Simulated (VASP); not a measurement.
# NaCl (Fm-3m) in VASP: G0W0 quasiparticle levels with PBE

Aim: the G0W0 quasiparticle levels of NaCl with PBE.

All numbers are computed with VASP 6.6.1; they aren't measurements. Logs are shortened: lines on timing, memory, paths and dates and some standing lists are left out, and cuts for length are marked.

## (1) The cell of the first run

Symmetry: Fm-3m, No. 225, cubic system. The conventional cell has a = 5.605 Å, b = 5.605 Å, c = 5.605 Å, α = 90.00°, β = 90.00°, γ = 90.00°. Na (site symmetry m-3m) has 6 Cl at 2.80 Å within 3.7 Å. Within 3.7 Å of Cl (site symmetry m-3m) lie 6 Na at 2.80 Å.

## (2) G0W0 quasiparticle levels, PBE

POSCAR reads:

```
NaCl
1.0
    0.0000000000      2.8027319616      2.8027319616
    2.8027319616      0.0000000000      2.8027319616
    2.8027319616      2.8027319616      0.0000000000
Na Cl
1 1
Direct
    0.0000000000      0.0000000000      0.0000000000
    0.5000000000      0.5000000000      0.5000000000
```

INCAR.step1 reads:

```
PREC = Accurate ; ENCUT = 500
EDIFF = 1E-8 ; ISMEAR = 0
SIGMA = 0.01 ; LREAL = False
LASPH = True ; NELM = 100
ALGO = Normal ; LWAVE = True
LCHARG = False ; GGA = PE
```

INCAR.step2 reads:

```
PREC = Accurate ; ENCUT = 500
EDIFF = 1E-8 ; ISMEAR = 0
SIGMA = 0.01 ; LREAL = False
LASPH = True ; NELM = 1
ALGO = Exact ; LWAVE = True
LCHARG = False ; GGA = PE
NBANDS = 38 ; LOPTICS = True
ISTART = 1
```

INCAR.step3 reads:

```
PREC = Accurate ; ENCUT = 500
EDIFF = 1E-8 ; ISMEAR = 0
SIGMA = 0.01 ; LREAL = False
LASPH = True ; ALGO = EVGW0
LWAVE = False ; LCHARG = False
GGA = PE ; NELMGW = 1
NBANDS = 38 ; ENCUTGW = 200.0
NOMEGA = 48 ; PRECFOCK = Fast
ISTART = 1 ; NBANDSGW = 16
```

KPOINTS reads:

```
regular mesh
0
Gamma
  4 4 4
```

Potentials or basis: VASP PAW PBE potentials, release 64 (Na_sv_GW, Cl_GW).

Started as:

```console
$ cat potpaw_PBE.64/Na_sv_GW/POTCAR potpaw_PBE.64/Cl_GW/POTCAR > POTCAR
$ cp INCAR.step1 INCAR
$ mpirun -np 1 vasp_std > vasp.out
$ cp INCAR.step2 INCAR
$ mpirun -np 1 vasp_std > vasp.out
$ cp INCAR.step3 INCAR
$ mpirun -np 1 vasp_std > vasp.out
```

OUTCAR:

```text
PREC = Accurate
   ENCUT = 500
   EDIFF = 1E-8
   ISMEAR = 0
   LREAL = False
   LASPH = True
   GGA = PE
   NELMGW = 1
   ENCUTGW = 200.0
   PRECFOCK = Fast
   ISTART = 1

 ion  position               nearest neighbor table
   1  0.000  0.000  0.000-
   2  0.500  0.500  0.500-

  LATTYP: Found a face centered cubic cell.
 ALAT       =     5.6054639232

  Lattice vectors:

 A1 = (   0.0000000000,   2.8027319616,   2.8027319616)
 A2 = (   2.8027319616,   0.0000000000,   2.8027319616)
 A3 = (   2.8027319616,   2.8027319616,   0.0000000000)

Analysis of symmetry for initial positions (statically):
=====================================================================
 Subroutine PRICEL returns:
 Original cell was already a primitive cell.

 Routine SETGRP: Setting up the symmetry group for a
 face centered cubic supercell.

 Subroutine GETGRP returns: Found 48 space group operations
 (whereof 48 operations were pure point group operations)
 out of a pool of 48 trial point group operations.

The static configuration has the point symmetry O_h .

Analysis of symmetry for dynamics (positions and initial velocities):
=====================================================================
 Subroutine PRICEL returns:
 Original cell was already a primitive cell.

 Routine SETGRP: Setting up the symmetry group for a
 face centered cubic supercell.

 Subroutine GETGRP returns: Found 48 space group operations
 (whereof 48 operations were pure point group operations)
 out of a pool of 48 trial point group operations.

The dynamic configuration has the point symmetry O_h .

 Subroutine INISYM returns: Found 48 space group operations
 (whereof 48 operations are pure point group operations),
 and found     1 'primitive' translations

----------------------------------------------------------------------------------------

                                     Primitive cell

  volume of cell :      44.0326

  direct lattice vectors                    reciprocal lattice vectors
     0.000000000  2.802731962  2.802731962    -0.178397366  0.178397366  0.178397366
     2.802731962  0.000000000  2.802731962     0.178397366 -0.178397366  0.178397366
     2.802731962  2.802731962  0.000000000     0.178397366  0.178397366 -0.178397366

  length of vectors
     3.963661552  3.963661552  3.963661552     0.308993302  0.308993302  0.308993302

  position of ions in fractional coordinates (direct lattice)
     0.000000000  0.000000000  0.000000000
     0.500000000  0.500000000  0.500000000

  ion indices of the primitive-cell ions
   primitive index   ion index
                 1           1
                 2           2

----------------------------------------------------------------------------------------

 KPOINTS: regular mesh

Automatic generation of k-mesh.
 Grid dimensions read from file:
 generate k-points for:    4    4    4

 Generating k-lattice:

  Cartesian coordinates                     Fractional coordinates (reciprocal lattice)
    -0.044599342  0.044599342  0.044599342     0.250000000  0.000000000  0.000000000
     0.044599342 -0.044599342  0.044599342     0.000000000  0.250000000  0.000000000
     0.044599342  0.044599342 -0.044599342     0.000000000  0.000000000  0.250000000

  Length of vectors
     0.077248326  0.077248326  0.077248326

  Shift w.r.t. Gamma in fractional coordinates (k-lattice)
     0.000000000  0.000000000  0.000000000

 Subroutine IBZKPT returns following result:
 ===========================================

 Found      8 irreducible k-points:

 Following reciprocal coordinates:
            Coordinates               Weight
  0.000000  0.000000  0.000000      1.000000
  0.250000  0.000000  0.000000      8.000000
  0.500000  0.000000  0.000000      4.000000
  0.250000  0.250000  0.000000      6.000000
  0.500000  0.250000  0.000000     24.000000
 -0.250000  0.250000  0.000000     12.000000
  0.500000  0.500000  0.000000      3.000000
 -0.250000  0.500000  0.250000      6.000000
   k-points           NKPTS =      8   k-points in BZ     NKDIM =     64   number of bands    NBANDS=     38
   number of dos      NEDOS =    301   number of ions     NIONS =      2
   total plane-waves  NPLWV =  27000
   dimension x,y,z NGX =    30 NGY =   30 NGZ =   30
   dimension x,y,z NGXF=    60 NGYF=   60 NGZF=   60
   ions per type =               1   1
   NGX,Y,Z   is equivalent  to a cutoff of  12.58, 12.58, 12.58 a.u.
   NGXF,Y,Z  is equivalent  to a cutoff of  25.17, 25.17, 25.17 a.u.
 SYSTEM =  unknown system
   PREC   = accura    normal or accurate (medium, high low for compatibility)
   ISTART =      1    job   : 0-new  1-cont  2-samecut
   ICHARG =      0    charge: 1-file 2-atom 10-const
   ISPIN  =      1    spin polarized calculation?
   LNONCOLLINEAR =      F non collinear calculations
   LSORBIT =      F    spin-orbit coupling
   LASPH  =      T    aspherical Exc in radial PAW
   ENCUT  =  500.0 eV  36.75 Ry    6.06 a.u.   7.23  7.23  7.23*2*pi/ulx,y,z
   NELM   =     60;   NELMIN=  2; NELMDL=  0     # of ELM steps
   EDIFF  = 0.1E-07   stopping-criterion for ELM
   LREAL  =      F    real-space projection
   EDIFFG = 0.1E-06   stopping-criterion for IOM
   NSW    =      0    number of steps for IOM
   IBRION =     -1    ionic relax: 0-MD 1-quasi-New 2-CG
   NFREE  =      0    steps in history (QN), initial steepest desc. (CG)
   ISIF   =      0    stress and relaxation
   ISYM   =      3    0-nonsym 1-usesym 2-fastsym
   POTIM  = 0.5000    time-step for ionic-motion
   TEBEG  =    0.0;   TEEND  =   0.0 temperature during run
   PSTRESS=    0.0 pullay stress
   NELECT =      16.0000    total number of electrons
   NUPDOWN=      -1.0000    fix difference up-down
   EMIN   =  10.00;   EMAX   =-10.00  energy-range for DOS
   EFERMI =   0.00;   METHOD = LEGACY
   ISMEAR =     0;   SIGMA  =   0.01  broadening in eV -4-tet -1-fermi 0-gaus
   EFERMI_NEDOS =   21; number of points for ismear=-14 and -15
   IALGO  =     38    algorithm
   IMIX   =      4    mixing-type and parameters
     AMIX     =   0.40;   BMIX     =  1.00
     AMIX_MAG =   1.60;   BMIX_MAG =  1.00
  volume/ion in A,a.u.               =      22.02       148.57
  Fermi-wavevector in a.u.,A,eV,Ry     =   1.168216  2.207609 18.568270  1.364729
  Thomas-Fermi vector in A             =   2.304706
   LORBIT       =      0    0 simple, 1 ext, 2 COOP (PROOUT), +10 PAW based schemes
   GGA     = PE    functional components
   LHFCALC =     T    Hartree Fock is set to
   PRECFOCK=fast      Normal, Fast or Accurate (Low or Medium for compatibility)
   ENCUT4O =  -1.0   cutoff for four orbital integrals eV
   NKREDX  =     1    reduce k-point grid by
   NKREDY  =     1    reduce k-point grid by
   NKREDZ  =     1    reduce k-point grid by
   AEXX    =    1.0000 exact exchange contribution
   HFSCREEN=    0.0000 screening length (either q_TF or 0.3 A-1)
   HFSCREENC=   0.0000 screening length for correlation (either q_TF or 0.3 A-1)
   ENCUTFOCK=  -1.0 apply spherical cutoff to Coloumb kernel
   IVDW    =     0    specifies the selected vdW correction
   LEPSILON=     F    determine dielectric tensor
   LRPA    =     F    only Hartree local field effects (RPA)
   LRPAFORCE           =     F    calculate RPA forces
   ENCUTGW             = 200.0    cutoff for response function in eV
   ENCUTGWSOFT         = 160.0    soft cutoff for Coulomb kernel in GW response function in eV
   ENCUTLF             =  -1.0    cutoff for local field effects
   NELMGW              =     1    number of iterations in solving QP/BSE equation
   NELMHF              =     1    number of iterations in the inner HF iteration
   NKREDLFX            =     1    NKREDLFY  =   1   NKREDLFZ  =   1
 non-spin polarized calculation
 Gauss-broadening in eV      SIGMA  =   0.01
  energy-cutoff  :      500.00
  volume of cell :       44.03
 maximum number of plane-waves:      1139
 NGX is ok and might be reduce to    30
  NGX = 16; NGY = 16; NGZ = 16
   NGX = 15   NGY = 15   NGZ = 15
 maximum number of plane-waves:       290

 QP shifts <psi_nk| G(iteration)W_0 |psi_nk>: iteration 1
 for sc-GW calculations column KS-energies equals QP-energies in previous step
 and V_xc(KS)=  KS-energies - (<T + V_ion + V_H > + <T+V_H+V_ion>^1  + <V_x>^1)

 k-point   1 :       0.0000    0.0000    0.0000
  band No.  KS-energies  QP-energies   sigma(KS)   V_xc(KS)     V^pw_x(r,r')   Z            occupation Imag(sigma)

      1     -49.6778     -59.6035     -42.0080     -29.2757     -49.1358       0.7796       2.0000       0.7182
      2     -21.6142     -27.2956     -35.3257     -28.3192     -41.3602       0.8109       2.0000       0.2820
      3     -21.6142     -27.2956     -35.3257     -28.3192     -41.3602       0.8109       2.0000       0.2820
      4     -21.6142     -27.2956     -35.3257     -28.3192     -41.3602       0.8109       2.0000       0.2820
      5     -13.5289     -14.7287     -16.6426     -14.9605     -24.2385       0.7133       2.0000       1.7147
      6      -0.8289      -2.3461     -16.4541     -14.5494     -18.9194       0.7965       2.0000       0.2029
[... 8 lines left out ...]
     15      14.1465      14.7833      -4.5051      -5.2741      -0.9557       0.8282       0.0000      -0.4322
     16      16.4778      18.0978      -6.7641      -8.7266      -3.1167       0.8255       0.0000      -0.4794

 k-point   2 :       0.2500    0.0000    0.0000
  band No.  KS-energies  QP-energies   sigma(KS)   V_xc(KS)     V^pw_x(r,r')   Z            occupation Imag(sigma)

      1     -49.6773     -59.6369     -42.0086     -29.2769     -49.1367       0.7823       2.0000       0.7181
      2     -21.6299     -27.2251     -35.2566     -28.2566     -41.2958       0.7993       2.0000       0.2937
      3     -21.6152     -27.2914     -35.3211     -28.3160     -41.3555       0.8103       2.0000       0.2821
      4     -21.6152     -27.2914     -35.3211     -28.3160     -41.3555       0.8103       2.0000       0.2821
      5     -13.3576     -14.5362     -16.8554     -15.1998     -24.4206       0.7119       2.0000       1.6583
      6      -1.9542      -3.6693     -15.2459     -13.0853     -17.7254       0.7938       2.0000       0.2310
[... 8 lines left out ...]
     15      14.9636      16.3741      -5.9996      -7.7045      -2.4382       0.8273       0.0000      -0.4323
     16      18.1173      19.6552      -5.9559      -7.7743      -2.2546       0.8457       0.0000      -0.6506

 k-point   3 :       0.5000    0.0000    0.0000
  band No.  KS-energies  QP-energies   sigma(KS)   V_xc(KS)     V^pw_x(r,r')   Z            occupation Imag(sigma)

      1     -49.6768     -59.6968     -42.0088     -29.2780     -49.1372       0.7871       2.0000       0.7181
      2     -21.6456     -27.1990     -35.1855     -28.1960     -41.2296       0.7945       2.0000       0.3050
      3     -21.6161     -27.2811     -35.3167     -28.3128     -41.3508       0.8088       2.0000       0.2821
      4     -21.6161     -27.2811     -35.3167     -28.3128     -41.3508       0.8088       2.0000       0.2821
      5     -13.1758     -14.3360     -17.0885     -15.4648     -24.6237       0.7146       2.0000       1.6022
      6      -2.8051      -4.6834     -14.6818     -12.2973     -17.2865       0.7877       2.0000       0.2662
[... 8 lines left out ...]
     15      15.0518      17.6551      -8.3009     -11.4853      -4.9737       0.8175       0.0000      -0.3405
     16      16.5589      17.8170      -5.7392      -7.2562      -2.0010       0.8293       0.0000      -0.5475

 k-point   4 :       0.2500    0.2500    0.0000
  band No.  KS-energies  QP-energies   sigma(KS)   V_xc(KS)     V^pw_x(r,r')   Z            occupation Imag(sigma)

      1     -49.6772     -59.6583     -42.0087     -29.2772     -49.1368       0.7840       2.0000       0.7181
      2     -21.6272     -27.2305     -35.2682     -28.2683     -41.3053       0.8005       2.0000       0.2900
      3     -21.6184     -27.2699     -35.3120     -28.3052     -41.3452       0.8066       2.0000       0.2826
      4     -21.6184     -27.2699     -35.3120     -28.3052     -41.3452       0.8066       2.0000       0.2826
      5     -13.3167     -14.4867     -16.8731     -15.2317     -24.4334       0.7128       2.0000       1.6470
      6      -1.9220      -3.6384     -15.2646     -13.1038     -17.7442       0.7943       2.0000       0.2302
[... 8 lines left out ...]
     15      17.9267      19.9396      -7.2252      -9.6550      -3.5175       0.8284       0.0000      -0.5763
     16      17.9267      19.9396      -7.2252      -9.6550      -3.5175       0.8284       0.0000      -0.5763
[... 24 lines left out ...]
      1     -49.6768     -59.6805     -42.0091     -29.2780     -49.1375       0.7858       2.0000       0.7181
      2     -21.6359     -27.2224     -35.2307     -28.2343     -41.2715       0.7985       2.0000       0.2973
      3     -21.6236     -27.2365     -35.2947     -28.2870     -41.3258       0.8010       2.0000       0.2835
      4     -21.6163     -27.2728     -35.3147     -28.3126     -41.3489       0.8078       2.0000       0.2820
      5     -13.1957     -14.3510     -17.0267     -15.4064     -24.5667       0.7130       2.0000       1.6098
      6      -2.3212      -4.1168     -15.0025     -12.7394     -17.5397       0.7934       2.0000       0.2456
[... 8 lines left out ...]
     15      15.5440      18.1027      -8.3309     -11.4725      -4.8636       0.8145       0.0000      -0.3896
     16      17.6856      19.2731      -6.3624      -8.2590      -2.6954       0.8371       0.0000      -0.5750

 k-point   7 :       0.5000    0.5000    0.0000
  band No.  KS-energies  QP-energies   sigma(KS)   V_xc(KS)     V^pw_x(r,r')   Z            occupation Imag(sigma)

      1     -49.6765     -59.8078     -42.0083     -29.2787     -49.1370       0.7959       2.0000       0.7180
      2     -21.6357     -27.2297     -35.2512     -28.2459     -41.2787       0.7985       2.0000       0.2853
      3     -21.6225     -27.2536     -35.2971     -28.2909     -41.3290       0.8037       2.0000       0.2830
      4     -21.6225     -27.2536     -35.2971     -28.2909     -41.3290       0.8037       2.0000       0.2830
      5     -13.1274     -14.2689     -17.0083     -15.4236     -24.5432       0.7203       2.0000       1.5943
      6      -2.5357      -4.4077     -15.0691     -12.6969     -17.6901       0.7891       2.0000       0.2561
[... 8 lines left out ...]
     15      15.8351      18.5319      -8.4456     -11.7513      -5.0003       0.8158       0.0000      -0.3883
     16      15.8351      18.5319      -8.4456     -11.7513      -5.0003       0.8158       0.0000      -0.3883

 k-point   8 :      -0.2500    0.5000    0.2500
  band No.  KS-energies  QP-energies   sigma(KS)   V_xc(KS)     V^pw_x(r,r')   Z            occupation Imag(sigma)

      1     -49.6766     -59.7957     -42.0088     -29.2786     -49.1374       0.7949       2.0000       0.7180
      2     -21.6292     -27.2305     -35.2741     -28.2685     -41.3041       0.7996       2.0000       0.2842
      3     -21.6292     -27.2305     -35.2741     -28.2685     -41.3041       0.7996       2.0000       0.2842
      4     -21.6251     -27.2221     -35.2767     -28.2780     -41.3138       0.7997       2.0000       0.2891
      5     -13.1092     -14.2559     -17.0660     -15.4773     -24.5964       0.7218       2.0000       1.5876
      6      -2.0500      -3.8270     -15.3901     -13.1469     -17.9505       0.7921       2.0000       0.2383
[... 8 lines left out ...]
     15      15.3790      17.6110      -7.5144     -10.2237      -4.0288       0.8238       0.0000      -0.3907
     16      15.8841      18.6120      -8.5233     -11.8716      -5.0695       0.8147       0.0000      -0.3918
```

Run time: 1.7 min. Hardware: 1 thread of Intel Xeon 8259CL, shared host; peak memory 0.38 GiB.

Results:

* Band gap on the k mesh, mean-field level: 5.19 eV, direct
* Quasiparticle gap: 7.89 eV
* Least direct quasiparticle gap: 7.89 eV

Caveat: the k points lie up to 0.49 Å⁻¹ apart; bands, screening cutoff and mesh are small and nothing is extrapolated, so the quasiparticle values aren't converged.
